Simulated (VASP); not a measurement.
# CoSi2 (MoSi2 type) (I4/mmm) in VASP: relaxation of shape and atoms at fixed volume with PBE

Aim: the relaxation of shape and atoms at fixed volume of CoSi2 (MoSi2 type) with PBE.

Program: VASP 6.6.1. These are calculated values, not measurements. Logs are shortened: lines on timing, memory, paths and dates and some standing lists are left out, and cuts for length are marked.

## (1) The cell of the first run

Symmetry: I4/mmm, No. 139, tetragonal system. Conventional cell: a = 2.731 Å, b = 2.731 Å, c = 6.004 Å, α = 90.00°, β = 90.00°, γ = 90.00°. Co (site symmetry 4/mmm) has 10 Si at 2.01 to 2.17 Å and 4 Co at 2.73 Å within 2.8 Å. Si (site symmetry 4mm) has 5 Si at 1.99 to 2.18 Å and 5 Co at 2.01 to 2.17 Å within 2.6 Å.

## (2) Relaxation of shape and atoms at fixed volume, PBE

The input, INCAR:

```
SYSTEM = CoSi2
ALGO = Normal
EDIFF = 1E-7
EDIFFG = -0.005
ENCUT = 600
GGA = PE
IBRION = 2
ISIF = 4
ISMEAR = -1
LASPH = .TRUE.
LCHARG = .FALSE.
LREAL = .FALSE.
LWAVE = .FALSE.
NELM = 80
NSW = 50
PREC = Accurate
SIGMA = 0.05
```

The input, KPOINTS:

```
k-points
0
G
  14 14 14
  0 0 0
```

The input, POSCAR:

```
CoSi2
1.0
   -1.3653057329      1.3653057329      3.0020993025
    1.3653057329     -1.3653057329      3.0020993025
    1.3653057329      1.3653057329     -3.0020993025
Co Si
1 2
Direct
    0.0000000000      0.0000000000      0.0000000000
    0.3345954708      0.3345954708      0.0000000000
   -0.3345954708     -0.3345954708      0.0000000000
```

Potentials or basis: VASP PAW PBE potentials, release 64 (Co, Si).

The run is started by

```bash
$ cat potpaw_PBE.64/Co/POTCAR potpaw_PBE.64/Si/POTCAR > POTCAR
$ mpirun -np 1 vasp_std > vasp.out
```

OUTCAR:

```text
SYSTEM = CoSi2
   EDIFF = 1E-7
   EDIFFG = -0.005
   ENCUT = 600
   GGA = PE
   IBRION = 2
   ISIF = 4
   ISMEAR = -1
   LASPH = .TRUE.
   LREAL = .FALSE.
   NELM = 80
   NSW = 50
   PREC = Accurate

 ion  position               nearest neighbor table
   1  0.000  0.000  0.000-   2 2.01   3 2.01   3 2.17   2 2.17   3 2.17   3 2.17   3 2.17   2 2.17
                             2 2.17   2 2.17
   2  0.335  0.335  0.000-   3 1.99   1 2.01   1 2.17   1 2.17   1 2.17   1 2.17   3 2.18   3 2.18
                             3 2.18   3 2.18
   3  0.665  0.665  0.000-   2 1.99   1 2.01   1 2.17   1 2.17   1 2.17   1 2.17   2 2.18   2 2.18
                             2 2.18   2 2.18

  LATTYP: Found a body centered tetragonal cell.
 ALAT       =     2.7306114658
 C/A-ratio  =     2.1988476501

  Lattice vectors:

 A1 = (  -1.3653057329,   1.3653057329,   3.0020993025)
 A2 = (   1.3653057329,  -1.3653057329,   3.0020993025)
 A3 = (   1.3653057329,   1.3653057329,  -3.0020993025)

Analysis of symmetry for initial positions (statically):
=====================================================================
 Subroutine PRICEL returns:
 Original cell was already a primitive cell.

 Routine SETGRP: Setting up the symmetry group for a
 body centered tetragonal supercell.

 Subroutine GETGRP returns: Found 16 space group operations
 (whereof 16 operations were pure point group operations)
 out of a pool of 16 trial point group operations.

The static configuration has the point symmetry D_4h.

Analysis of symmetry for dynamics (positions and initial velocities):
=====================================================================
 Subroutine PRICEL returns:
 Original cell was already a primitive cell.

 Routine SETGRP: Setting up the symmetry group for a
 body centered tetragonal supercell.

 Subroutine GETGRP returns: Found 16 space group operations
 (whereof 16 operations were pure point group operations)
 out of a pool of 16 trial point group operations.

The dynamic configuration has the point symmetry D_4h.

 Subroutine INISYM returns: Found 16 space group operations
 (whereof 16 operations are pure point group operations),
 and found     1 'primitive' translations

----------------------------------------------------------------------------------------

                                     Primitive cell

  volume of cell :      22.3844

  direct lattice vectors                    reciprocal lattice vectors
    -1.365305733  1.365305733  3.002099303     0.000000000  0.366218341  0.166550120
     1.365305733 -1.365305733  3.002099303     0.366218341  0.000000000  0.166550120
     1.365305733  1.365305733 -3.002099303     0.366218341  0.366218341  0.000000000

  length of vectors
     3.569414477  3.569414477  3.569414477     0.402311839  0.402311839  0.517910944

  position of ions in fractional coordinates (direct lattice)
     0.000000000  0.000000000  0.000000000
     0.334595471  0.334595471  0.000000000
     0.665404529  0.665404529  0.000000000

  ion indices of the primitive-cell ions
   primitive index   ion index
                 1           1
                 2           2
                 3           3

----------------------------------------------------------------------------------------

 KPOINTS: k-points

Automatic generation of k-mesh.
 Grid dimensions read from file:
 generate k-points for:   14   14   14

 Generating k-lattice:

  Cartesian coordinates                     Fractional coordinates (reciprocal lattice)
     0.000000000  0.026158453  0.011896437     0.071428571  0.000000000  0.000000000
     0.026158453  0.000000000  0.011896437     0.000000000  0.071428571  0.000000000
     0.026158453  0.026158453  0.000000000     0.000000000  0.000000000  0.071428571

  Length of vectors
     0.028736560  0.028736560  0.036993639

  Shift w.r.t. Gamma in fractional coordinates (k-lattice)
     0.000000000  0.000000000  0.000000000

 Subroutine IBZKPT returns following result:
 ===========================================

 Found    244 irreducible k-points:

 Following reciprocal coordinates:
            Coordinates               Weight
  0.000000  0.000000  0.000000      1.000000
  0.071429  0.000000 -0.000000      8.000000
  0.142857 -0.000000  0.000000      8.000000
  0.214286  0.000000 -0.000000      8.000000
  0.285714  0.000000 -0.000000      8.000000
  0.357143 -0.000000  0.000000      8.000000
[... 16 lines left out ...]
  0.214286  0.142857  0.000000     16.000000
  0.285714  0.142857  0.000000     16.000000
 [... further k-points ...]
   k-points           NKPTS =    244   k-points in BZ     NKDIM =    244   number of bands    NBANDS=     12
   number of dos      NEDOS =    301   number of ions     NIONS =      3
   total plane-waves  NPLWV =  27000
   dimension x,y,z NGX =    30 NGY =   30 NGZ =   30
   dimension x,y,z NGXF=    60 NGYF=   60 NGZF=   60
   ions per type =               1   2
   NGX,Y,Z   is equivalent  to a cutoff of  13.97, 13.97, 13.97 a.u.
   NGXF,Y,Z  is equivalent  to a cutoff of  27.95, 27.95, 27.95 a.u.
 SYSTEM =  CoSi2
   PREC   = accura    normal or accurate (medium, high low for compatibility)
   ISTART =      0    job   : 0-new  1-cont  2-samecut
   ICHARG =      2    charge: 1-file 2-atom 10-const
   ISPIN  =      1    spin polarized calculation?
   LNONCOLLINEAR =      F non collinear calculations
   LSORBIT =      F    spin-orbit coupling
   LASPH  =      T    aspherical Exc in radial PAW
   ENCUT  =  600.0 eV  44.10 Ry    6.64 a.u.   7.13  7.13  7.13*2*pi/ulx,y,z
   NELM   =     80;   NELMIN=  2; NELMDL= -5     # of ELM steps
   EDIFF  = 0.1E-06   stopping-criterion for ELM
   LREAL  =      F    real-space projection
   EDIFFG = -.5E-02   stopping-criterion for IOM
   NSW    =     50    number of steps for IOM
   IBRION =      2    ionic relax: 0-MD 1-quasi-New 2-CG
   NFREE  =      1    steps in history (QN), initial steepest desc. (CG)
   ISIF   =      4    stress and relaxation
   ISYM   =      2    0-nonsym 1-usesym 2-fastsym
   POTIM  = 0.5000    time-step for ionic-motion
   TEBEG  =    0.0;   TEEND  =   0.0 temperature during run
   PSTRESS=    0.0 pullay stress
   NELECT =      17.0000    total number of electrons
   NUPDOWN=      -1.0000    fix difference up-down
   EMIN   =  10.00;   EMAX   =-10.00  energy-range for DOS
   EFERMI =   0.00;   METHOD = LEGACY
   ISMEAR =    -1;   SIGMA  =   0.05  broadening in eV -4-tet -1-fermi 0-gaus
   EFERMI_NEDOS =   21; number of points for ismear=-14 and -15
   IALGO  =     38    algorithm
   IMIX   =      4    mixing-type and parameters
     AMIX     =   0.40;   BMIX     =  1.00
     AMIX_MAG =   1.60;   BMIX_MAG =  1.00
  volume/ion in A,a.u.               =       7.46        50.35
  Fermi-wavevector in a.u.,A,eV,Ry     =   1.493629  2.822550 30.353628  2.230929
  Thomas-Fermi vector in A             =   2.606005
   LORBIT       =      0    0 simple, 1 ext, 2 COOP (PROOUT), +10 PAW based schemes
   GGA     = PE    functional components
   LHFCALC =     F    Hartree Fock is set to
   AEXX    =    0.0000 exact exchange contribution
   IVDW    =     0    specifies the selected vdW correction
   LEPSILON=     F    determine dielectric tensor
   LRPA    =     F    only Hartree local field effects (RPA)
 conjugate gradient relaxation of ions
 non-spin polarized calculation
  energy-cutoff  :      600.00
  volume of cell :       22.38
 maximum number of plane-waves:       764
 NGX is ok and might be reduce to    30
   NGX = 15   NGY = 15   NGZ = 15

--------------------------------------- Ionic step        1  -------------------------------------------

 number of electron      17.0000001 magnetization

 Free energy of the ion-electron system (eV)
  ---------------------------------------------------
  ext. energy  EPLUGINS =         0.00000000
  ---------------------------------------------------
  free energy    TOTEN  =       -11.41533900 eV

  energy without entropy =      -11.40889327  energy(sigma->0) =      -11.41211613

------------------------ aborting loop because EDIFF is reached ----------------------------------------

  FORCE on cell =-STRESS in cart. coord.  units (eV):
  Direction    XX          YY          ZZ          XY          YZ          ZX
  --------------------------------------------------------------------------------------
  -------------------------------------------------------------------------------------
  Total       30.2778577     30.2778577     41.8733253      0.0000000     -0.0000000      0.0000000
  in kB     2167.1593878   2167.1593878   2997.1132974      0.0000000     -0.0000000      0.0000000
  external PRESSURE =    2443.8106910 kB  Pullay stress =       0.0000000 kB
[... 92 lines left out ...]
  FREE ENERGIE OF THE ION-ELECTRON SYSTEM (eV)
  ---------------------------------------------------
  free  energy   TOTEN  =       -11.7260507644 eV

  energy  without entropy=      -11.7162671870  energy(sigma->0) =      -11.72115898

[... ionic steps 4 to 7 ...]

--------------------------------------- Ionic step        8  -------------------------------------------

 number of electron      16.9999998 magnetization

------------------------ aborting loop because EDIFF is reached ----------------------------------------
[... 69 lines left out ...]
--------------------------------------- Ionic step       10  -------------------------------------------

 number of electron      16.9999998 magnetization

 Free energy of the ion-electron system (eV)
  ---------------------------------------------------
  ext. energy  EPLUGINS =         0.00000000
  ---------------------------------------------------
  free energy    TOTEN  =       -11.74063263 eV

  energy without entropy =      -11.73102935  energy(sigma->0) =      -11.73583099

 E-fermi :  20.9821     XC(G=0): -14.6294

 val. band max:       20.9732582289   @ k =  -0.3571   0.1429   0.0714
 cond. band min:      20.9831214403   @ k =  -0.3571   0.3571   0.1429
 fundamental gap:      0.0098632114
 Fermi energy:        20.9820862489

 k-point     1 :       0.0000    0.0000    0.0000
  band No.  band energies     occupation
      1       0.9053      2.00000
      2      10.8666      2.00000
      3      14.6551      2.00000
      4      15.4606      2.00000
      5      15.5658      2.00000
      6      15.5658      2.00000
      7      17.4981      2.00000
      8      21.2903      0.00420
      9      21.8306      0.00000
     10      24.4133      0.00000
     11      24.4133      0.00000
     12      24.4205      0.00000
[... 331 lines left out ...]
 k-point    24 :       0.2857    0.1429    0.0000
  band No.  band energies     occupation
      1       3.6198      2.00000
      2      10.1814      2.00000
      3      11.8385      2.00000
      4      14.4827      2.00000
      5      15.2719      2.00000
      6      15.6015      2.00000
      7      16.1867      2.00000
      8      19.4477      2.00000
      9      21.2405      0.01132
     10      22.9816      0.00000
     11      24.6244      0.00000
     12      27.2450      0.00000

 [... further k-points ...]

------------------------ aborting loop because EDIFF is reached ----------------------------------------

  FORCE on cell =-STRESS in cart. coord.  units (eV):
  Direction    XX          YY          ZZ          XY          YZ          ZX
  --------------------------------------------------------------------------------------
  -------------------------------------------------------------------------------------
  Total       32.2205017     32.2205017     32.2182498      0.0000000      0.0000000      0.0000000
  in kB     2306.2055257   2306.2055257   2306.0443423      0.0000000      0.0000000      0.0000000
  external PRESSURE =    2306.1517979 kB  Pullay stress =       0.0000000 kB
[... 18 lines left out ...]
  FREE ENERGIE OF THE ION-ELECTRON SYSTEM (eV)
  ---------------------------------------------------
  free  energy   TOTEN  =       -11.7406326331 eV

  energy  without entropy=      -11.7310293521  energy(sigma->0) =      -11.73583099

 reached required accuracy - stopping structural energy minimisation
```

It took 6.1 min on 1 thread of AMD EPYC 9R45 (Zen 5), shared host; peak memory 0.22 GiB.

Results:

```
Free energy               : -11.7406 eV
Energy gained by relaxing : 108.4 meV/atom
Ionic steps               : 10
Pressure after relaxing   : 230.6 GPa
Band gap on the k mesh    : zero (an odd number of electrons rules out a gap without spin polarisation)
```

The path:
```
step  energy change (eV)  largest force (eV/Å)  pressure (GPa)  volume (Å³)
   1              0.0000                0.2866          244.38        22.38
   2             -0.1767                1.7142          223.18        22.38
   3             -0.3107                0.9902          231.21        22.38
   4             -0.2655                2.1246          231.27        22.38
   5             -0.3252                0.0293          230.84        22.38
   6             -0.3252                0.0090          230.84        22.38
   7             -0.3253                0.0079          230.64        22.38
   8             -0.3253                0.0087          230.61        22.38
   9             -0.3253                0.0147          230.60        22.38
  10             -0.3253                0.0000          230.62        22.38
```

Final structure:
```
Co Si
1.0
    -1.32080    1.32080    3.20781
     1.32080   -1.32080    3.20781
     1.32080    1.32080   -3.20781
Co Si
1 2
Direct
  0.00000 0.00000 0.00000
  0.33550 0.33550 0.00000
  0.66450 0.66450 0.00000
```

Levels at points of the mesh, in eV from the Fermi level:
```csv
k point,band 5,band 6,band 7,band 8,band 9,band 10,band 11,band 12
"(0.00, 0.00, 0.00)",-5.42,-5.42,-3.48,0.31,0.85,3.43,3.43,3.44
"(0.50, 0.00, 0.00)",-5.74,-5.48,-4.26,-1.93,1.11,3.64,3.74,6.19
"(0.50, 0.50, 0.00)",-6.44,-6.18,-5.35,-2.05,-1.02,-0.56,2.05,2.74
"(0.50, 0.50, 0.50)",-4.10,-4.10,-3.38,-1.44,-1.44,3.02,6.03,9.25
```

Caveat: the run has no spin polarisation.
